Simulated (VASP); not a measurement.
# CsSi2N3 (P6/mmm) in VASP: a series of runs, part 2 of 2

VASP 6.6.1. The steps go on from the part before.

**4. Single point, PBE, collinear spin, ferromagnetic start**

This run uses another cell than the first one, of 19.38 Å³/atom.

Contents of INCAR:

```
SYSTEM = CsSi2N3
PREC = Accurate
ENCUT = 520
EDIFF = 1E-7
ISMEAR = 0
SIGMA = 0.1
LREAL = .FALSE.
LASPH = .TRUE.
NELM = 150
ALGO = Normal
ISIF = 2
LWAVE = .FALSE.
LCHARG = .TRUE.
ISPIN = 2
MAGMOM = 0 0 0 1 1 1
LORBIT = 11
GGA = PE
LELF = .TRUE.
LVHAR = .TRUE.
NBANDS = 29
```

Contents of KPOINTS:

```
regular mesh
0
G
  6 6 4
  0 0 0
```

Contents of POSCAR:

```
CsSi2N3
1.0
    5.6269051400      0.0000000000      0.0000000000
   -2.8134525700      4.8730427900      0.0000000000
    0.0000000000      0.0000000000      4.2404264700
Cs Si N
1 2 3
Direct
    0.0000000000      0.0000000000      0.0000000000
    0.6666666700      0.3333333300      0.0000000000
    0.3333333300      0.6666666700      0.0000000000
    0.5000000000      0.0000000000      0.5000000000
    0.5000000000      0.5000000000      0.5000000000
    0.0000000000      0.5000000000      0.5000000000
```

Potentials or basis: VASP PAW PBE potentials, release 64 (Cs_sv, Si, N).

Started as:

```bash
$ cat potpaw_PBE.64/Cs_sv/POTCAR potpaw_PBE.64/Si/POTCAR potpaw_PBE.64/N/POTCAR > POTCAR
$ mpirun -np 1 vasp_std > vasp.out
```

OUTCAR:

```text
SYSTEM = CsSi2N3
   PREC = Accurate
   ENCUT = 520
   EDIFF = 1E-7
   ISMEAR = 0
   LREAL = .FALSE.
   LASPH = .TRUE.
   NELM = 150
   ISIF = 2
   ISPIN = 2
   LORBIT = 11
   GGA = PE

 ion  position               nearest neighbor table
   1  0.000  0.000  0.000-
   2  0.667  0.333  0.000-
   3  0.333  0.667  0.000-
   4  0.500  0.000  0.500-
   5  0.500  0.500  0.500-
   6  0.000  0.500  0.500-

  LATTYP: Found a hexagonal cell.
 ALAT       =     5.6269051400
 C/A-ratio  =     0.7535983573

  Lattice vectors:

 A1 = (   5.6269051400,   0.0000000000,   0.0000000000)
 A2 = (  -2.8134525700,   4.8730427900,   0.0000000000)
 A3 = (   0.0000000000,   0.0000000000,   4.2404264700)

Analysis of symmetry for initial positions (statically):
=====================================================================
 Subroutine PRICEL returns:
 Original cell was already a primitive cell.

 Routine SETGRP: Setting up the symmetry group for a
 hexagonal supercell.

 Subroutine GETGRP returns: Found 24 space group operations
 (whereof 24 operations were pure point group operations)
 out of a pool of 24 trial point group operations.

The static configuration has the point symmetry D_6h.

Analysis of symmetry for dynamics (positions and initial velocities):
=====================================================================
 Subroutine PRICEL returns:
 Original cell was already a primitive cell.

 Routine SETGRP: Setting up the symmetry group for a
 hexagonal supercell.

 Subroutine GETGRP returns: Found 24 space group operations
 (whereof 24 operations were pure point group operations)
 out of a pool of 24 trial point group operations.

The dynamic configuration has the point symmetry D_6h.

Analysis of structural, dynamic, and magnetic symmetry:
=====================================================================
 Subroutine PRICEL returns:
 Original cell was already a primitive cell.

 Routine SETGRP: Setting up the symmetry group for a
 hexagonal supercell.

 Subroutine GETGRP returns: Found 24 space group operations
 (whereof 24 operations were pure point group operations)
 out of a pool of 24 trial point group operations.

The overall configuration has the point symmetry D_6h.

 Subroutine INISYM returns: Found 24 space group operations
 (whereof 24 operations are pure point group operations),
 and found     1 'primitive' translations

----------------------------------------------------------------------------------------

                                     Primitive cell

  volume of cell :     116.2731

  direct lattice vectors                    reciprocal lattice vectors
     5.626905140  0.000000000  0.000000000     0.177717586  0.102605296  0.000000000
    -2.813452570  4.873042790  0.000000000     0.000000000  0.205210593  0.000000000
     0.000000000  0.000000000  4.240426470     0.000000000  0.000000000  0.235825337

  length of vectors
     5.626905140  5.626905135  4.240426470     0.205210593  0.205210593  0.235825337

  position of ions in fractional coordinates (direct lattice)
     0.000000000  0.000000000  0.000000000
     0.666666670  0.333333330  0.000000000
     0.333333330  0.666666670  0.000000000
     0.500000000  0.000000000  0.500000000
     0.500000000  0.500000000  0.500000000
     0.000000000  0.500000000  0.500000000
[... 83 lines left out ...]
   ISIF   =      2    stress and relaxation
   ISYM   =      2    0-nonsym 1-usesym 2-fastsym
   POTIM  = 0.5000    time-step for ionic-motion
   TEBEG  =    0.0;   TEEND  =   0.0 temperature during run
   PSTRESS=    0.0 pullay stress
   NELECT =      32.0000    total number of electrons
   NUPDOWN=      -1.0000    fix difference up-down
   EMIN   =  10.00;   EMAX   =-10.00  energy-range for DOS
   EFERMI =   0.00;   METHOD = LEGACY
   ISMEAR =     0;   SIGMA  =   0.10  broadening in eV -4-tet -1-fermi 0-gaus
   EFERMI_NEDOS =   21; number of points for ismear=-14 and -15
   IALGO  =     38    algorithm
   IMIX   =      4    mixing-type and parameters
     AMIX     =   0.40;   BMIX     =  1.00
     AMIX_MAG =   1.60;   BMIX_MAG =  1.00
  volume/ion in A,a.u.               =      19.38       130.77
  Fermi-wavevector in a.u.,A,eV,Ry     =   1.064874  2.012321 15.428427  1.133957
  Thomas-Fermi vector in A             =   2.200407
   LORBIT       =     11    0 simple, 1 ext, 2 COOP (PROOUT), +10 PAW based schemes
   GGA     = PE    functional components
   LHFCALC =     F    Hartree Fock is set to
   AEXX    =    0.0000 exact exchange contribution
   IVDW    =     0    specifies the selected vdW correction
   LEPSILON=     F    determine dielectric tensor
   LRPA    =     F    only Hartree local field effects (RPA)
 spin polarized calculation
 Gauss-broadening in eV      SIGMA  =   0.10
  energy-cutoff  :      520.00
  volume of cell :      116.27
 maximum number of plane-waves:      3150
 NGX is ok and might be reduce to    42

 number of electron      32.0000002 magnetization       0.7719273

 Free energy of the ion-electron system (eV)
  ---------------------------------------------------
  ext. energy  EPLUGINS =         0.00000000
  ---------------------------------------------------
  free energy    TOTEN  =       -23.93335119 eV

  energy without entropy =      -23.91944711  energy(sigma->0) =      -23.92639915

 E-fermi :   2.8902     XC(G=0):  -9.5395

 val. band max:        2.8831879483   @ k =   0.3333   0.1667   0.0000
 cond. band min:       2.8982629878   @ k =   0.5000   0.0000   0.2500
 fundamental gap:      0.0150750395
 Fermi energy:         2.8901751507

 spin component 1

 k-point     1 :       0.0000    0.0000    0.0000
  band No.  band energies     occupation
      1     -18.1929      1.00000
      2     -10.7645      1.00000
      3      -9.1807      1.00000
      4      -9.1807      1.00000
      5      -5.5103      1.00000
      6      -5.5103      1.00000
[... 640 lines left out ...]
     27       9.6130      0.00000
     28       9.6130      0.00000
 Fermi energy:         2.8901751507

 spin component 2

 k-point     1 :       0.0000    0.0000    0.0000
  band No.  band energies     occupation
      1     -18.1973      1.00000
      2     -10.4317      1.00000
      3      -8.7725      1.00000
      4      -8.7725      1.00000
      5      -5.5111      1.00000
      6      -5.5111      1.00000
[... 640 lines left out ...]
     27       9.6575      0.00000
     28       9.6723      0.00000
 [bands above 28 left out]

------------------------ aborting loop because EDIFF is reached ----------------------------------------

  FORCE on cell =-STRESS in cart. coord.  units (eV):
  Direction    XX          YY          ZZ          XY          YZ          ZX
  --------------------------------------------------------------------------------------
  -------------------------------------------------------------------------------------
  Total       -3.4853063     -3.4853063    -21.0007090      0.0000000      0.0000000      0.0000000
  in kB      -48.0255307    -48.0255306   -289.3777820      0.0000000      0.0000000      0.0000000
  external PRESSURE =    -128.4762811 kB  Pullay stress =       0.0000000 kB

 VOLUME and BASIS-vectors are now :
 -----------------------------------------------------------------------------
  energy-cutoff  :      520.00
  volume of cell :      116.27
      direct lattice vectors                 reciprocal lattice vectors
     5.626905140  0.000000000  0.000000000     0.177717586  0.102605296  0.000000000
    -2.813452570  4.873042790  0.000000000     0.000000000  0.205210593  0.000000000
     0.000000000  0.000000000  4.240426470     0.000000000  0.000000000  0.235825337

 POSITION                                       TOTAL-FORCE (eV/Angst)
 -----------------------------------------------------------------------------------
      0.00000      0.00000      0.00000        -0.000000      0.000000     -0.000000
      2.81345      1.62435      0.00000        -0.000000     -0.000000      0.000000
     -0.00000      3.24870      0.00000         0.000000      0.000000     -0.000000
      2.81345      0.00000      2.12021         0.000000      0.000000     -0.000000
      1.40673      2.43652      2.12021        -0.000000      0.000000     -0.000000
     -1.40673      2.43652      2.12021         0.000000      0.000000     -0.000000
 -----------------------------------------------------------------------------------
    total drift:                                0.000000     -0.000000     -0.000000

  FREE ENERGIE OF THE ION-ELECTRON SYSTEM (eV)
  ---------------------------------------------------
  free  energy   TOTEN  =       -23.9333511944 eV

  energy  without entropy=      -23.9194471124  energy(sigma->0) =      -23.92639915

 total charge

# of ion       s       p       d       tot
------------------------------------------
    1        1.842   4.672   0.088   6.601
    2        0.958   0.447   0.000   1.405
    3        0.958   0.447   0.000   1.405
    4        1.355   1.965   0.000   3.320
    5        1.355   1.965   0.000   3.320
    6        1.355   1.965   0.000   3.320
--------------------------------------------------
tot          7.824  11.460   0.088  19.371

 magnetization (x)

# of ion       s       p       d       tot
------------------------------------------
    1       -0.001  -0.004  -0.001  -0.006
    2        0.006  -0.017   0.000  -0.011
    3        0.006  -0.017   0.000  -0.011
    4        0.005   0.195   0.000   0.200
    5        0.005   0.195   0.000   0.200
    6        0.005   0.195   0.000   0.200
--------------------------------------------------
tot          0.024   0.549  -0.001   0.572
```

Run time: 5.1 min. Hardware: 1 thread of Intel Xeon 8259CL, shared host; peak memory 0.33 GiB.

What came out:

| Item | Value |
| --- | --- |
| Free energy | -23.9334 eV |
| Pressure | -12.8 GPa |
| Net moment | 0.77 μB per cell |
| Site moments | Cs -0.01; Si -0.01; N +0.20 μB |
| Valence electrons inside the program's atomic spheres | Cs 6.60; Si 1.41; N 3.32 |

Caveat: the k points lie up to 0.37 Å⁻¹ apart; a moment this small can come from the mesh or the smearing; spin-orbit coupling is left out, which moves the levels of the heavy elements.

**5. The runs side by side**

| task | spin | cell | k mesh | cutoff (eV) | gap on the mesh (eV) | pressure (GPa) |
| --- | --- | --- | --- | --- | --- | --- |
| relaxation of cell and atoms | off | relaxed from a = 5.445, b = 5.445, c = 2.737 Å, angles 90.0, 90.0, 120.0°, 6 atoms | 6 × 6 × 6 | 600 | none | 0.2 |
| single point | off | a = 5.443, b = 5.443, c = 2.741 Å, angles 90.0, 90.0, 120.0°, 6 atoms | 12 × 12 × 14 | 520 | none | 0.9 |
| single point | collinear, ferromagnetic start | a = 5.627, b = 5.627, c = 4.240 Å, angles 90.0, 90.0, 120.0°, 6 atoms | 6 × 6 × 4 | 520 | none | -12.8 |

Alike in all rows: level PBE; potentials or basis VASP PAW PBE potentials, release 64 (Cs_sv, Si, N); smearing gaussian 0.1 eV.

Caveats: some runs use coarse meshes; spin-orbit coupling is left out, which moves the levels of the heavy elements; semilocal functionals underestimate gaps, and a narrow one can read as zero (at least some runs); a moment this small can come from the mesh or the smearing (at least some runs).

Total energies depend on the potentials used, so only differences within one code and one set of settings carry meaning.

The gap in the log of VASP goes by the Fermi energy; the results here count the filled bands.